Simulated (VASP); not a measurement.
# TePb in VASP: further runs

The runs below take TePb through single point, with PBE.

Program: VASP 6.6.1. These are calculated values, not measurements. Logs are shortened: lines on timing, memory, paths and dates and some standing lists are left out, and cuts for length are marked.

## (1) The cell of the first run

The structure is cubic, space group Fm-3m (No. 225). Conventional cell: a = 6.570 Å, b = 6.570 Å, c = 6.570 Å, α = 90.00°, β = 90.00°, γ = 90.00°. Pb (site symmetry m-3m) has 6 Te at 3.28 Å within 4.3 Å. Within 4.3 Å of Te (site symmetry m-3m) lie 6 Pb at 3.28 Å.

## (2) Single point, PBE

File INCAR:

```
  PREC = Accurate
  ENCUT = 500
  EDIFF = 1E-6
  ISMEAR = 0
  SIGMA = 0.1
  LREAL = F
  LASPH = T
  NELM = 120
  ALGO = Normal
  ISIF = 2
  LWAVE = F
  LCHARG = F
  GGA = PE
  NBANDS = 28
  GGA_COMPAT = F
```

File KPOINTS:

```
regular mesh
0
Gamma
  4 4 4
```

File POSCAR:

```
TePb
1.0
    4.6456710126      0.0000000000      0.0000000000
    0.0000000000      4.6456710126      0.0000000000
    0.0000000000      0.0000000000      6.5699709102
Pb Te
2 2
Direct
    0.0000000000      0.0000000000      0.0000000000
    0.5000000000      0.5000000000      0.5000000000
    0.5000000000      0.5000000000      0.0000000000
    0.0000000000      0.0000000000      0.5000000000
```

Potentials or basis: VASP PAW PBE potentials, release 64 (Pb_d, Te).

Started as:

```bash
$ cat potpaw_PBE.64/Pb_d/POTCAR potpaw_PBE.64/Te/POTCAR > POTCAR
$ mpirun -np 1 vasp_std > vasp.out
```

OUTCAR:

```text
PREC = Accurate
   ENCUT = 500
   EDIFF = 1E-6
   ISMEAR = 0
   LREAL = F
   LASPH = T
   NELM = 120
   ISIF = 2
   GGA = PE

 ion  position               nearest neighbor table
   1  0.000  0.000  0.000-   4 3.28   4 3.28   3 3.28   3 3.28   3 3.28   3 3.28
   2  0.500  0.500  0.500-   3 3.28   3 3.28   4 3.28   4 3.28   4 3.28   4 3.28
   3  0.500  0.500  0.000-   2 3.28   2 3.28   1 3.28   1 3.28   1 3.28   1 3.28
   4  0.000  0.000  0.500-   1 3.28   1 3.28   2 3.28   2 3.28   2 3.28   2 3.28

  LATTYP: Found a simple tetragonal cell.
 ALAT       =     4.6456710126
 C/A-ratio  =     1.4142135533

  Lattice vectors:

 A1 = (   4.6456710126,   0.0000000000,   0.0000000000)
 A2 = (   0.0000000000,   4.6456710126,   0.0000000000)
 A3 = (   0.0000000000,   0.0000000000,   6.5699709102)

Analysis of symmetry for initial positions (statically):
=====================================================================
 Subroutine PRICEL returns following result:

  LATTYP: Found a face centered cubic cell.
 ALAT       =     6.5699709313

  Lattice vectors:

 A1 = (  -2.3228355063,  -2.3228355063,  -3.2849854551)
 A2 = (   2.3228355063,  -2.3228355063,  -3.2849854551)
 A3 = (   0.0000000000,  -4.6456710126,   0.0000000000)

   2 primitive cells build up your supercell.

 Routine SETGRP: Setting up the symmetry group for a
 simple tetragonal supercell.

 Subroutine GETGRP returns: Found 16 space group operations
 (whereof 16 operations were pure point group operations)
 out of a pool of 16 trial point group operations.

The static configuration has the point symmetry D_4h.

Analysis of symmetry for dynamics (positions and initial velocities):
=====================================================================
 Subroutine PRICEL returns following result:

  LATTYP: Found a face centered cubic cell.
 ALAT       =     6.5699709313

  Lattice vectors:

 A1 = (  -2.3228355063,  -2.3228355063,  -3.2849854551)
 A2 = (   2.3228355063,  -2.3228355063,  -3.2849854551)
 A3 = (   0.0000000000,  -4.6456710126,   0.0000000000)

   2 primitive cells build up your supercell.

 Routine SETGRP: Setting up the symmetry group for a
 simple tetragonal supercell.

 Subroutine GETGRP returns: Found 16 space group operations
 (whereof 16 operations were pure point group operations)
 out of a pool of 16 trial point group operations.

The dynamic configuration has the point symmetry D_4h.

 Subroutine INISYM returns: Found 16 space group operations
 (whereof 16 operations are pure point group operations),
 and found     2 'primitive' translations

----------------------------------------------------------------------------------------

                                     Primitive cell

  volume of cell :      70.8974

  direct lattice vectors                    reciprocal lattice vectors
    -2.322835506 -2.322835506 -3.284985455    -0.215254158  0.000000000 -0.152207675
     2.322835506 -2.322835506 -3.284985455     0.215254158  0.000000000 -0.152207675
     0.000000000 -4.645671013  0.000000000     0.000000000 -0.215254158  0.152207675

  length of vectors
     4.645670998  4.645670998  4.645671013     0.263631426  0.263631426  0.263631426

  position of ions in fractional coordinates (direct lattice)
     0.000000000  0.000000000  0.000000000
     0.500000000  0.500000000  0.500000000

  ion indices of the primitive-cell ions
   primitive index   ion index
                 1           1
                 2           4

----------------------------------------------------------------------------------------

 KPOINTS: regular mesh

Automatic generation of k-mesh.
 Grid dimensions read from file:
 generate k-points for:    4    4    4

 Generating k-lattice:

  Cartesian coordinates                     Fractional coordinates (reciprocal lattice)
     0.053813539  0.000000000  0.000000000     0.250000000  0.000000000  0.000000000
     0.000000000  0.053813539  0.000000000     0.000000000  0.250000000  0.000000000
     0.000000000  0.000000000  0.038051919     0.000000000  0.000000000  0.250000000

  Length of vectors
     0.053813539  0.053813539  0.038051919

  Shift w.r.t. Gamma in fractional coordinates (k-lattice)
     0.000000000  0.000000000  0.000000000

 Subroutine IBZKPT returns following result:
 ===========================================

 Found     18 irreducible k-points:

 Following reciprocal coordinates:
            Coordinates               Weight
  0.000000  0.000000  0.000000      1.000000
  0.250000  0.000000  0.000000      4.000000
  0.500000  0.000000  0.000000      2.000000
  0.250000  0.250000  0.000000      4.000000
  0.500000  0.250000  0.000000      4.000000
  0.500000  0.500000  0.000000      1.000000
[... 10 lines left out ...]
  0.500000  0.250000  0.500000      4.000000
  0.500000  0.500000  0.500000      1.000000
   k-points           NKPTS =     18   k-points in BZ     NKDIM =     18   number of bands    NBANDS=     28
   number of dos      NEDOS =    301   number of ions     NIONS =      4
   total plane-waves  NPLWV =  62208
   dimension x,y,z NGX =    36 NGY =   36 NGZ =   48
   dimension x,y,z NGXF=    72 NGYF=   72 NGZF=   96
   ions per type =               2   2
   NGX,Y,Z   is equivalent  to a cutoff of  12.88, 12.88, 12.15 a.u.
   NGXF,Y,Z  is equivalent  to a cutoff of  25.77, 25.77, 24.29 a.u.
 SYSTEM =  unknown system
   PREC   = accura    normal or accurate (medium, high low for compatibility)
   ISTART =      0    job   : 0-new  1-cont  2-samecut
   ICHARG =      2    charge: 1-file 2-atom 10-const
   ISPIN  =      1    spin polarized calculation?
   LNONCOLLINEAR =      F non collinear calculations
   LSORBIT =      F    spin-orbit coupling
   LASPH  =      T    aspherical Exc in radial PAW
   ENCUT  =  500.0 eV  36.75 Ry    6.06 a.u.   8.47  8.47 11.98*2*pi/ulx,y,z
   NELM   =    120;   NELMIN=  2; NELMDL= -5     # of ELM steps
   EDIFF  = 0.1E-05   stopping-criterion for ELM
   LREAL  =      F    real-space projection
   EDIFFG = 0.1E-04   stopping-criterion for IOM
   NSW    =      0    number of steps for IOM
   IBRION =     -1    ionic relax: 0-MD 1-quasi-New 2-CG
   NFREE  =      0    steps in history (QN), initial steepest desc. (CG)
   ISIF   =      2    stress and relaxation
   ISYM   =      2    0-nonsym 1-usesym 2-fastsym
   POTIM  = 0.5000    time-step for ionic-motion
   TEBEG  =    0.0;   TEEND  =   0.0 temperature during run
   PSTRESS=    0.0 pullay stress
   NELECT =      40.0000    total number of electrons
   NUPDOWN=      -1.0000    fix difference up-down
   EMIN   =  10.00;   EMAX   =-10.00  energy-range for DOS
   EFERMI =   0.00;   METHOD = LEGACY
   ISMEAR =     0;   SIGMA  =   0.10  broadening in eV -4-tet -1-fermi 0-gaus
   EFERMI_NEDOS =   21; number of points for ismear=-14 and -15
   IALGO  =     38    algorithm
   IMIX   =      4    mixing-type and parameters
     AMIX     =   0.40;   BMIX     =  1.00
     AMIX_MAG =   1.60;   BMIX_MAG =  1.00
  volume/ion in A,a.u.               =      35.45       239.22
  Fermi-wavevector in a.u.,A,eV,Ry     =   1.073680  2.028960 15.684632  1.152788
  Thomas-Fermi vector in A             =   2.209486
   LORBIT       =      0    0 simple, 1 ext, 2 COOP (PROOUT), +10 PAW based schemes
   GGA     = PE    functional components
   LHFCALC =     F    Hartree Fock is set to
   AEXX    =    0.0000 exact exchange contribution
   IVDW    =     0    specifies the selected vdW correction
   LEPSILON=     F    determine dielectric tensor
   LRPA    =     F    only Hartree local field effects (RPA)
 non-spin polarized calculation
 Gauss-broadening in eV      SIGMA  =   0.10
  energy-cutoff  :      500.00
  volume of cell :      141.79
 maximum number of plane-waves:      3648
 NGX is ok and might be reduce to    36

 number of electron      39.9999988 magnetization

 Free energy of the ion-electron system (eV)
  ---------------------------------------------------
  ext. energy  EPLUGINS =         0.00000000
  ---------------------------------------------------
  free energy    TOTEN  =       -15.03154633 eV

  energy without entropy =      -15.03154633  energy(sigma->0) =      -15.03154633

 E-fermi :   5.4046     XC(G=0):  -9.0801

 val. band max:        4.9893361931   @ k =   0.5000   0.0000   0.5000
 cond. band min:       5.8215365883   @ k =   0.5000   0.0000   0.5000
 fundamental gap:      0.8322003952
 Fermi energy:         5.4045874279

 k-point     1 :       0.0000    0.0000    0.0000
  band No.  band energies     occupation
      1     -11.7035      2.00000
      2     -11.6578      2.00000
      3     -11.6564      2.00000
      4     -11.6559      2.00000
      5     -11.6506      2.00000
      6     -11.6506      2.00000
[... 20 lines left out ...]
     27      10.9048      0.00000
     28      10.9060      0.00000

 k-point     2 :       0.2500    0.0000    0.0000
  band No.  band energies     occupation
      1     -11.6914      2.00000
      2     -11.6609      2.00000
      3     -11.6589      2.00000
      4     -11.6545      2.00000
      5     -11.6505      2.00000
      6     -11.6500      2.00000
[... 20 lines left out ...]
     27      10.7389      0.00000
     28      10.7607      0.00000

 k-point     3 :       0.5000    0.0000    0.0000
  band No.  band energies     occupation
      1     -11.6710      2.00000
      2     -11.6710      2.00000
      3     -11.6639      2.00000
      4     -11.6639      2.00000
      5     -11.6451      2.00000
      6     -11.6451      2.00000
[... 20 lines left out ...]
     27      11.8406      0.00000
     28      11.8406      0.00000

 k-point     4 :       0.2500    0.2500    0.0000
  band No.  band energies     occupation
      1     -11.6894      2.00000
      2     -11.6756      2.00000
      3     -11.6569      2.00000
      4     -11.6545      2.00000
      5     -11.6518      2.00000
      6     -11.6444      2.00000
[... 392 lines left out ...]
     27      11.8404      0.00000
     28      11.8404      0.00000

 k-point    17 :       0.5000    0.2500    0.5000
  band No.  band energies     occupation
      1     -11.6779      2.00000
      2     -11.6779      2.00000
      3     -11.6623      2.00000
      4     -11.6623      2.00000
      5     -11.6452      2.00000
      6     -11.6452      2.00000
[... 20 lines left out ...]
     27      11.8794      0.00000
     28      11.8794      0.00000

 k-point    18 :       0.5000    0.5000    0.5000
  band No.  band energies     occupation
      1     -11.6890      2.00000
      2     -11.6890      2.00000
      3     -11.6573      2.00000
      4     -11.6573      2.00000
      5     -11.6444      2.00000
      6     -11.6444      2.00000
[... 20 lines left out ...]
     27      11.7396      0.00000
     28      11.7396      0.00000

------------------------ aborting loop because EDIFF is reached ----------------------------------------

  FORCE on cell =-STRESS in cart. coord.  units (eV):
  Direction    XX          YY          ZZ          XY          YZ          ZX
  --------------------------------------------------------------------------------------
  -------------------------------------------------------------------------------------
  Total       -0.0324912     -0.0324912     -0.0706964      0.0000000     -0.0000000      0.0000000
  in kB       -0.3671262     -0.3671262     -0.7988177      0.0000000     -0.0000000      0.0000000
  external PRESSURE =      -0.5110234 kB  Pullay stress =       0.0000000 kB

 VOLUME and BASIS-vectors are now :
 -----------------------------------------------------------------------------
  energy-cutoff  :      500.00
  volume of cell :      141.79
      direct lattice vectors                 reciprocal lattice vectors
     4.645671013  0.000000000  0.000000000     0.215254158  0.000000000  0.000000000
     0.000000000  4.645671013  0.000000000     0.000000000  0.215254158  0.000000000
     0.000000000  0.000000000  6.569970910     0.000000000  0.000000000  0.152207675

 POSITION                                       TOTAL-FORCE (eV/Angst)
 -----------------------------------------------------------------------------------
      0.00000      0.00000      0.00000        -0.000000      0.000000      0.000000
      2.32284      2.32284      3.28499         0.000000     -0.000000     -0.000000
      2.32284      2.32284      0.00000         0.000000      0.000000      0.000000
      0.00000      0.00000      3.28499        -0.000000      0.000000      0.000000
 -----------------------------------------------------------------------------------
    total drift:                                0.000000      0.000000      0.000000

  FREE ENERGIE OF THE ION-ELECTRON SYSTEM (eV)
  ---------------------------------------------------
  free  energy   TOTEN  =       -15.0315463267 eV

  energy  without entropy=      -15.0315463265  energy(sigma->0) =      -15.03154633
```

Run time: 59 s. Hardware: 1 thread of Intel Xeon 8481C, shared host; peak memory 0.26 GiB.

What came out:

```
Free energy            : -15.0315 eV
Pressure               : -0.1 GPa
Band gap on the k mesh : 0.83 eV
```

Caveat: spin-orbit coupling is left out, which moves the levels of the heavy elements.

## (3) Single point, PBE

This run uses another cell than the first one, of 35.52 Å³/atom.

File INCAR:

```
PREC = Accurate
ENCUT = 500
EDIFF = 1E-6
ISMEAR = 0
SIGMA = 0.02
LREAL = F
LASPH = T
NELM = 120
ALGO = Normal
ISIF = 2
LWAVE = F
LCHARG = F
GGA = PE
NBANDS = 28
GGA_COMPAT = F
```

File KPOINTS:

```
Automatic mesh
0
Gamma
  6 6 4
```

Changes to POSCAR since step 2:

```diff
@@ -4,3 +4,3 @@
     0.0000000000      4.6456710126      0.0000000000
-    0.0000000000      0.0000000000      6.5699709102
+    0.0000000000      0.0000000000      6.5834751673
 Pb Te
```

Potentials or basis: VASP PAW PBE potentials, release 64 (Pb_d, Te).

Started as:

```bash
$ cat potpaw_PBE.64/Pb_d/POTCAR potpaw_PBE.64/Te/POTCAR > POTCAR
$ mpirun -np 1 vasp_std > vasp.out
```

Wall time 79 s (1 thread of Intel Xeon 8481C, shared host); peak memory 0.29 GiB.

It converged, with:

| Item | Value |
| --- | --- |
| Free energy | -15.0418 eV |
| Pressure | -0.2 GPa |
| Band gap on the k mesh | 0.84 eV |

Stress tensor (GPa, compression positive):
```
-0.21  0.00  0.00
 0.00 -0.21  0.00
 0.00  0.00 -0.13
```

Levels at points of the mesh, in eV from the valence-band top:
| k point | band 16 | band 17 | band 18 | band 19 | band 20 | band 21 | band 22 | band 23 | band 24 | band 25 |
| --- | --- | --- | --- | --- | --- | --- | --- | --- | --- | --- |
| (0.00, 0.00, 0.00) | -2.50 | -2.50 | -1.15 | -1.15 | -1.13 | 3.52 | 3.99 | 4.04 | 4.04 | 5.30 |
| (0.50, 0.00, 0.00) | -2.76 | -0.89 | -0.89 | -0.52 | -0.52 | 1.69 | 1.69 | 1.86 | 1.86 | 4.60 |
| (0.50, 0.50, 0.00) | -4.09 | -2.51 | -2.51 | -2.49 | -2.49 | 3.52 | 3.52 | 5.27 | 5.27 | 5.32 |
| (0.00, 0.00, 0.50) | -1.90 | -1.90 | -1.90 | -1.23 | -1.23 | 2.54 | 2.54 | 4.27 | 4.27 | 4.43 |
| (0.50, 0.00, 0.50) | -0.73 | -0.72 | -0.72 | 0.00 | 0.00 | 0.84 | 0.84 | 1.40 | 1.40 | 1.41 |
| (0.50, 0.50, 0.50) | -3.43 | -3.43 | -3.43 | -0.28 | -0.28 | 1.72 | 1.72 | 5.21 | 5.21 | 5.21 |

Caveat: spin-orbit coupling is left out, which moves the levels of the heavy elements. A k mesh can miss the band edges.

(Continued in part 2 of 2.)
